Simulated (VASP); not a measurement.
# Sb (a cell with a defect): single point with LDA

The system is Sb (a cell with a defect).

```xyz
53
Lattice="10.0636 0.0000 0.0000 -5.0318 8.7153 0.0000 0.0000 0.0000 16.4105" Properties=species:S:1:pos:R:3 pbc="T T T"
Sb    1.6773    0.9684    9.5728
Sb    1.6773    0.9684   15.0429
Sb    0.0000    3.8735    4.1026
Sb    0.0000    3.8735    9.5728
Sb    0.0000    3.8735   15.0429
Sb   -1.6773    6.7786    4.1026
Sb   -1.6773    6.7786    9.5728
Sb   -1.6773    6.7786   15.0429
Sb    5.0318    0.9684    4.1026
Sb    5.0318    0.9684    9.5728
Sb    5.0318    0.9684   15.0429
Sb    3.3545    3.8735    4.1026
Sb    3.3545    3.8735    9.5728
Sb    3.3545    3.8735   15.0429
Sb    1.6773    6.7786    4.1026
Sb    1.6773    6.7786    9.5728
Sb    1.6773    6.7786   15.0429
Sb    8.3863    0.9684    4.1026
Sb    8.3863    0.9684    9.5728
Sb    8.3863    0.9684   15.0429
Sb    6.7091    3.8735    4.1026
Sb    6.7091    3.8735    9.5728
Sb    6.7091    3.8735   15.0429
Sb    5.0318    6.7786    4.1026
Sb    5.0318    6.7786    9.5728
Sb    5.0318    6.7786   15.0429
Sb    0.0000    1.9367    1.3675
Sb    0.0000    1.9367    6.8377
Sb    0.0000    1.9367   12.3079
Sb   -1.6773    4.8419    1.3675
Sb   -1.6773    4.8419    6.8377
Sb   -1.6773    4.8419   12.3079
Sb   -3.3545    7.7470    1.3675
Sb   -3.3545    7.7470    6.8377
Sb   -3.3545    7.7470   12.3079
Sb    3.3545    1.9367    1.3675
Sb    3.3545    1.9367    6.8377
Sb    3.3545    1.9367   12.3079
Sb    1.6773    4.8419    1.3675
Sb    1.6773    4.8419    6.8377
Sb    1.6773    4.8419   12.3079
Sb    0.0000    7.7470    1.3675
Sb    0.0000    7.7470    6.8377
Sb    0.0000    7.7470   12.3079
Sb    6.7091    1.9367    1.3675
Sb    6.7091    1.9367    6.8377
Sb    6.7091    1.9367   12.3079
Sb    5.0318    4.8419    1.3675
Sb    5.0318    4.8419    6.8377
Sb    5.0318    4.8419   12.3079
Sb    3.3545    7.7470    1.3675
Sb    3.3545    7.7470    6.8377
Sb    3.3545    7.7470   12.3079
```

| Property | Result |
| --- | --- |
| Program | VASP 6.6.1 |
| Task | single point |
| Functional | LDA |
| Potentials or basis | VASP PAW LDA potentials, release 64 (Sb) |
| Cutoff | 520 eV |
| k mesh | 3 × 3 × 2 |
| Occupations | gaussian, width 0.02 eV |
| Spin | no spin polarisation |

```
Pressure               : -2.8 GPa
Largest force          : 0.265 eV/Å
Band gap on the k mesh : zero (an odd number of electrons rules out a gap without spin polarisation)
```

Forces in eV/Å, atoms in the order of the input:
```
Sb   0.000  0.000 -0.073
Sb   0.000  0.000  0.073
Sb   0.123 -0.234  0.000
Sb   0.060  0.000 -0.052
Sb   0.060  0.000  0.052
Sb  -0.142  0.224  0.000
Sb   0.030  0.052 -0.052
Sb   0.030  0.052  0.052
Sb  -0.264  0.011  0.000
Sb  -0.031 -0.052 -0.052
Sb  -0.031 -0.052  0.052
Sb  -0.123 -0.234  0.000
Sb  -0.060  0.000 -0.052
Sb  -0.060  0.000  0.052
Sb   0.000  0.000  0.000
Sb   0.000  0.000 -0.122
Sb   0.000  0.000  0.122
Sb   0.264  0.011  0.000
Sb   0.031 -0.052 -0.052
Sb   0.031 -0.052  0.052
Sb   0.000  0.000  0.000
Sb   0.000  0.000 -0.060
Sb   0.000  0.000  0.060
Sb   0.142  0.224  0.000
Sb  -0.030  0.052 -0.052
Sb  -0.030  0.052  0.052
Sb   0.045 -0.026  0.068
Sb   0.045 -0.026 -0.068
Sb   0.010 -0.006  0.000
Sb   0.006  0.003  0.023
Sb   0.006  0.003 -0.023
Sb  -0.009 -0.005  0.000
Sb   0.000  0.052  0.068
Sb   0.000  0.052 -0.068
Sb   0.000  0.012  0.000
Sb  -0.045 -0.026  0.068
Sb  -0.045 -0.026 -0.068
Sb  -0.010 -0.006  0.000
Sb   0.000  0.072 -0.028
Sb   0.000  0.072  0.028
Sb   0.000  0.011  0.000
Sb   0.062 -0.036 -0.028
Sb   0.062 -0.036  0.028
Sb   0.009 -0.005  0.000
Sb   0.000 -0.007  0.023
Sb   0.000 -0.007 -0.023
Sb   0.000  0.010  0.000
Sb  -0.006  0.003  0.023
Sb  -0.006  0.003 -0.023
Sb   0.009 -0.005  0.000
Sb  -0.062 -0.036 -0.028
Sb  -0.062 -0.036  0.028
Sb  -0.009 -0.005  0.000
```

Stress tensor (GPa, compression positive):
```
-2.69  0.00  0.00
 0.00 -2.69  0.00
 0.00  0.00 -2.92
```

Levels at points of the mesh, in eV from the Fermi level:
```
           k point  band 130  band 131  band 132  band 133  band 134  band 135
(0.00, 0.00, 0.00)     -0.71     -0.70     -0.70     -0.61     -0.61     -0.61
(0.00, 0.00, 0.50)      0.29      0.34      0.36      0.42      0.42      0.42
```

Run time: 110 s on 1 × NVIDIA H100 80GB with 1 thread of Intel Xeon 8481C, with other jobs on the host, peak memory 2.3 GiB.

Caveat: spin-orbit coupling is left out, which moves the levels of the heavy elements; an odd number of electrons without spin polarisation forces a metal; a magnetic or distorted state may lie lower.
